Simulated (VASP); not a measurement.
A run of VASP 6.6.1:

The input INCAR:

```
PREC     = Accurate       # precision mode
ENCUT    = 600            # plane-wave cutoff, eV
EDIFF    = 1E-6           # SCF threshold, eV
ISMEAR   = -1             # smearing method
SIGMA    = 0.05           # smearing width, eV
LREAL    = F              # projectors in reciprocal space
LASPH    = T              # aspherical terms in the spheres
NELM     = 200            # most SCF steps
ALGO     = Normal         # electronic algorithm
ISIF     = 2              # what is computed and relaxed
LWAVE    = F              # write WAVECAR
LCHARG   = F              # write CHGCAR
ISPIN    = 2              # spin polarisation
MAGMOM   = 2.5 -2.5       # initial moments
LORBIT   = 11             # projections on sites
LMAXMIX  = 4              # l up to which the mixer works
GGA      = PE             # functional
ISYM     = 0            
NBANDS   = 19             # bands
GGA_COMPAT= F
```

KPOINTS

```
Automatic mesh
0
Gamma
  14 14 10
```

The input POSCAR:

```
Fe
1.0
   -2.7646851969      2.7679362719      1.2198680479
    2.7679362719     -2.7646851969      1.2198680479
    1.5509598963      1.5509598963     -1.2139136979
Fe
2
Direct
    0.0000962915      0.9999037085      1.0000000000
    0.7499037085      0.2500962915      0.5000000000
```

Potentials or basis: VASP PAW PBE potentials, release 64 (Fe).

Run with:

```sh
$ cat potpaw_PBE.64/Fe/POTCAR > POTCAR
$ mpirun -np 1 vasp_std > vasp.out
```

Hardware: 1 thread of Oxide Virtual Turin-like Processor, with other jobs on the host.

Estimate the wall time of this run.

It took 41 min on 1 thread of Oxide Virtual Turin-like Processor, on a shared host, peak memory 0.69 GiB. Counts: scf iterations 17, k points 984.
